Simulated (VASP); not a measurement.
# Si15GeC15 (a cell with a defect) in VASP: a series of runs, part 2 of 2

VASP 6.6.1. The steps go on from the part before.

### Step 3. Single point, PBE

The input, INCAR:

```
PREC = Accurate ; ENCUT = 520
EDIFF = 1E-6 ; ISMEAR = -1
SIGMA = 0.01 ; LREAL = Auto
LASPH = True ; NELM = 120
ALGO = Normal ; ISIF = 2
LWAVE = False ; LCHARG = True
GGA = PE ; LELF = True
LVHAR = True ; NBANDS = 88
GGA_COMPAT = False
```

The input, KPOINTS:

```
Automatic mesh
0
Gamma
  1 1 1
  0.25 0.25 0.25
```

The input, POSCAR:

```
Si15GeC15
1.0
    6.1879230300      0.0000000600      0.0000000000
   -3.0939615600      5.3588985100      0.0000000000
    0.0000000000      0.0000000000     10.1287833600
Si Ge C
15 1 15
Direct
    0.3389798123      0.1751757340      0.9346437438
    0.0083176420      0.0093433379      0.6870892340
   -0.0052927804     -0.0041876142      0.1881241737
    0.3373626485      0.6690190107      0.9352355227
    0.1614881837      0.8331223258      0.4377960158
    0.0022069418      0.5064611682      0.6886721487
    0.0015106861      0.4995931524      0.1852771388
    0.8365478506      0.1691487436      0.9368990986
    0.6795022093      0.3108252482      0.4296248469
    0.5034382301      0.0123133457      0.6883537491
    0.4964345853     -0.0078368772      0.1879944444
    0.8365536638      0.6704558676      0.9354520344
    0.6681178522      0.8260945699      0.4556073356
    0.5194047736      0.5369232060      0.6710050712
    0.4967943360      0.4967563698      0.1867495762
    0.1925472975      0.3343660988      0.4417466384
    0.3474984576      0.1901577306      0.7432492860
    0.1614837459      0.3294678910      0.2442987388
    0.0022788736      0.0025680650     -0.0003423906
    0.3375471728      0.6761486475      0.7475571084
    0.1633642965      0.8320855455      0.2506105531
   -0.0057631003      0.5062898645      0.5036282067
    0.0020642139      0.5042448546     -0.0015075848
    0.8382373070      0.1721540253      0.7495438228
    0.6657508533      0.3300506544      0.2476724905
    0.4941612708     -0.0032751189      0.5031603322
    0.5012581760      0.0019276293     -0.0004183128
    0.8420326992      0.6771272012      0.7498019979
    0.6590569461      0.8226852873      0.2575767402
    0.9962744212      0.9941585813      0.5035361917
    0.5042929237      0.5052366573      0.0001563860
```

Potentials or basis: VASP PAW PBE potentials, release 64 (Si, Ge_d, C).

Started as:

```
cat potpaw_PBE.64/Si/POTCAR potpaw_PBE.64/Ge_d/POTCAR potpaw_PBE.64/C/POTCAR > POTCAR
mpirun -np 1 vasp_std > vasp.out
```

OUTCAR:

```text
PREC = Accurate
   ENCUT = 520
   EDIFF = 1E-6
   ISMEAR = -1
   LREAL = Auto
   LASPH = True
   NELM = 120
   ISIF = 2
   GGA = PE

 ion  position               nearest neighbor table
   1  0.339  0.175  0.935-  31 1.89  27 1.91  19 1.92  17 1.94  10 3.05   4 3.06   2 3.07  12 3.07
                            15 3.08   8 3.09   8 3.10  12 3.12   4 3.13
   2  0.008  0.009  0.687-  30 1.86  28 1.89  24 1.89  17 1.91  13 2.97  14 2.98  10 3.05   1 3.07
                             5 3.08   8 3.09   6 3.09   6 3.10  12 3.10  10 3.13
   3  0.995  0.996  0.188-  18 1.88  21 1.89  19 1.91  29 1.93  11 3.07   5 3.08  15 3.08   7 3.09
                             7 3.10  12 3.10  15 3.10   8 3.10  11 3.12
   4  0.337  0.669  0.935-  31 1.89  27 1.90  20 1.90  23 1.91   1 3.06   6 3.08  12 3.08  11 3.09
                             8 3.09   8 3.10  12 3.10  10 3.10  15 3.11   7 3.11   1 3.13
   5  0.161  0.833  0.438-  30 1.87  22 1.87  21 1.90  26 1.90  16 3.01  13 3.04   2 3.08   3 3.08
                             6 3.09   9 3.09  11 3.10   9 3.12   7 3.12  10 3.13
   6  0.002  0.506  0.689-  22 1.87  28 1.88  20 1.89  24 1.89  12 3.06  10 3.07   4 3.08   5 3.09
                            14 3.09   2 3.09   2 3.10   8 3.10  14 3.12  10 3.12
   7  0.002  0.500  0.185-  18 1.87  23 1.89  21 1.90  25 1.91   9 3.02  11 3.06  15 3.07   8 3.08
                             3 3.09   3 3.10  12 3.11   4 3.11  15 3.11   5 3.12  11 3.13
   8  0.837  0.169  0.937-  19 1.89  24 1.90  23 1.90  27 1.91   7 3.08  12 3.09  10 3.09   1 3.09
                             4 3.09   2 3.09   4 3.10   6 3.10   1 3.10  12 3.10   3 3.10  11 3.13
   9  0.680  0.311  0.430-  26 1.85  25 1.85  22 1.86  13 2.98  11 2.99   7 3.02  10 3.07   5 3.09
                             5 3.12
  10  0.503  0.012  0.688-  17 1.87  26 1.88  20 1.90  24 1.90  14 3.00  13 3.02   1 3.05   2 3.05
                             6 3.07   9 3.07   8 3.09   4 3.10   6 3.12   5 3.13   2 3.13
  11  0.496  0.992  0.188-  21 1.89  25 1.91  27 1.91  29 1.91   9 2.99   7 3.06  15 3.07   3 3.07
                             4 3.09   5 3.10   3 3.12  15 3.12   8 3.13   7 3.13
  12  0.837  0.670  0.935-  28 1.88  23 1.89  19 1.89  31 1.90   6 3.06   1 3.07   4 3.08   8 3.09
                             3 3.10   8 3.10   2 3.10   4 3.10   7 3.11   1 3.12  15 3.13
  13  0.668  0.826  0.456-  30 1.82  26 1.91  29 2.01  14 2.68   2 2.97   9 2.98  16 3.00  10 3.02
                             5 3.04
  14  0.519  0.537  0.671-  20 1.89  28 1.91  17 2.00  13 2.68  16 2.92   2 2.98  10 3.00   6 3.09
                             6 3.12
  15  0.497  0.497  0.187-  29 1.89  18 1.89  31 1.89  25 1.90  11 3.07   7 3.07   1 3.08   3 3.08
[... 232 lines left out ...]

 Free energy of the ion-electron system (eV)
  ---------------------------------------------------
  ext. energy  EPLUGINS =         0.00000000
  ---------------------------------------------------
  free energy    TOTEN  =      -231.11827476 eV

  energy without entropy =     -231.11827476  energy(sigma->0) =     -231.11827476

 E-fermi :   9.0938     XC(G=0): -11.2876

 val. band max:        8.8283752667   @ k =   0.5000   0.2500   0.2500
 cond. band min:       9.3203860788   @ k =   0.5000   0.2500   0.2500
 fundamental gap:      0.4920108121
 Fermi energy:         9.0937678099

 k-point     1 :       0.2500    0.2500    0.2500
  band No.  band energies     occupation
      1     -15.5052      2.00000
      2     -15.4794      2.00000
      3     -15.4459      2.00000
      4     -15.4357      2.00000
      5     -15.4182      2.00000
      6      -6.6777      2.00000
[... 481 lines left out ...]
     78      13.2377      0.00000
     79      13.3155      0.00000
 [bands above 79 left out]

------------------------ aborting loop because EDIFF is reached ----------------------------------------

  FORCE on cell =-STRESS in cart. coord.  units (eV):
  Direction    XX          YY          ZZ          XY          YZ          ZX
  --------------------------------------------------------------------------------------
  -------------------------------------------------------------------------------------
  Total       -2.5518427      2.0133411     -0.9375883      0.3131776      5.1830766     -0.3470726
  in kB      -12.1726955      9.6039572     -4.4724453      1.4939070     24.7241001     -1.6555916
  external PRESSURE =      -2.3470612 kB  Pullay stress =       0.0000000 kB

 VOLUME and BASIS-vectors are now :
 -----------------------------------------------------------------------------
  energy-cutoff  :      520.00
  volume of cell :      335.88
      direct lattice vectors                 reciprocal lattice vectors
     6.187923030  0.000000060  0.000000000     0.161605112  0.093302757  0.000000000
    -3.093961560  5.358898510  0.000000000    -0.000000002  0.186605511  0.000000000
     0.000000000  0.000000000 10.128783360     0.000000000  0.000000000  0.098728541

 POSITION                                       TOTAL-FORCE (eV/Angst)
 -----------------------------------------------------------------------------------
      1.55559      0.93875      9.46680        -0.078470      0.047925     -0.089105
      0.02256      0.05007      6.95938         0.224224      0.154236      0.193770
      3.07417      5.33646      1.90547        -0.073217     -0.055231      0.019098
      0.01766      3.58520      9.47280        -0.097284      0.029922      0.018538
     -1.57837      4.46462      4.43434         0.267489     -0.306332      0.073195
     -1.55332      2.71407      6.97541         0.037144     -0.120811     -0.280406
[... 23 lines left out ...]
      3.08898      5.32759      5.10021         0.414119     -0.114255      0.226619
      1.55734      2.70751      0.00158         0.071844     -0.035048      0.000211
 -----------------------------------------------------------------------------------
    total drift:                                0.013456     -0.017707      0.002239

  FREE ENERGIE OF THE ION-ELECTRON SYSTEM (eV)
  ---------------------------------------------------
  free  energy   TOTEN  =      -231.1182747650 eV

  energy  without entropy=     -231.1182747649  energy(sigma->0) =     -231.11827476
```

It took 6.6 min on 1 thread of Intel Xeon 8481C, shared host; peak memory 0.47 GiB.

Results:

* Free energy: -231.1183 eV
* Pressure: -0.2 GPa
* Largest force: 0.930 eV/Å
* Band gap on the k mesh: 0.49 eV

Forces in eV/Å, atoms in the order of the input:
```
Si  -0.078  0.048 -0.089
Si   0.224  0.154  0.194
Si  -0.073 -0.055  0.019
Si  -0.097  0.030  0.019
Si   0.267 -0.306  0.073
Si   0.037 -0.121 -0.280
Si  -0.246  0.086  0.030
Si  -0.118  0.053 -0.024
Si   0.004  0.458  0.634
Si   0.076 -0.022 -0.146
Si  -0.050  0.157  0.053
Si  -0.192  0.054  0.078
Si  -0.492 -0.073 -0.655
Si   0.277 -0.695  0.078
Si   0.020  0.002  0.030
Ge  -0.688  0.616  0.109
C   -0.290  0.067  0.101
C    0.291 -0.093  0.020
C    0.086 -0.049 -0.024
C   -0.128  0.205 -0.073
C    0.111 -0.064 -0.018
C    0.202 -0.173 -0.182
C    0.187 -0.060 -0.004
C   -0.127  0.074  0.037
C    0.119 -0.178 -0.198
C    0.098 -0.085 -0.016
C    0.057 -0.019 -0.027
C   -0.176  0.109 -0.095
C    0.213  0.029  0.131
C    0.414 -0.114  0.227
C    0.072 -0.035  0.000
```

Levels at points of the mesh, in eV from the valence-band top:
```
           k point  band 65  band 66  band 67  band 68  band 69  band 70
(0.25, 0.25, 0.25)    -2.12    -1.85    -0.54     1.02     1.46     2.54
```

Caveat: the k points lie up to 0.59 Å⁻¹ apart.
